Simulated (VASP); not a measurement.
Here is a VASP 6.6.1 calculation.

The input INCAR:

```
PREC     = Accurate       # precision mode
ENCUT    = 520            # plane-wave cutoff, eV
EDIFF    = 1E-7           # SCF threshold, eV
ISMEAR   = 0              # smearing method
SIGMA    = 0.15           # smearing width, eV
LREAL    = F              # projectors in reciprocal space
LASPH    = T              # aspherical terms in the spheres
NELM     = 80             # most SCF steps
ALGO     = Fast           # electronic algorithm
ISIF     = 2              # what is computed and relaxed
LWAVE    = F              # write WAVECAR
LCHARG   = F              # write CHGCAR
GGA      = PS             # functional
NBANDS   = 18             # bands
```

KPOINTS

```
Automatic mesh
0
Gamma
  18 18 14
```

Contents of POSCAR:

```
CuAu
1.0
    2.8280000000      0.0000000000      0.0000000000
    0.0000000000      2.8280000000      0.0000000000
    0.0000000000      0.0000000000      3.6700000000
Cu Au
1 1
Direct
    0.5000000000      0.5000000000      0.5000000000
    0.0000000000      0.0000000000      0.0000000000
```

Potentials or basis: VASP PAW PBE potentials, release 64 (Cu, Au).

The run is started by

```sh
$ cat potpaw_PBE.64/Cu/POTCAR potpaw_PBE.64/Au/POTCAR > POTCAR
$ mpirun -np 1 vasp_std > vasp.out
```

Q: Predict the band gap on the k mesh.

A: Zero (bands 11 and 12 overlap by 7.22 eV).

Q: What does it give for the pressure?

A: -5.0 GPa.

Stress tensor (GPa, compression positive):
```
-4.94  0.00  0.00
 0.00 -4.94  0.00
 0.00  0.00 -5.23
```

Caveat: the cell differs from its parent crystal (strain +0.0100 x Voigt [1, 1, 0, 0, 0, 0]); the cell stands under tension; the PAW data sets were made with another functional, which shifts forces and pressure a little; spin-orbit coupling is left out, which moves the levels of the heavy elements.

The PBEsol single point behind this (2 atoms in its input) took 3.7 min of wall time on one MPI rank of AMD EPYC 9R14 (Zen 4). The host was shared with other jobs.
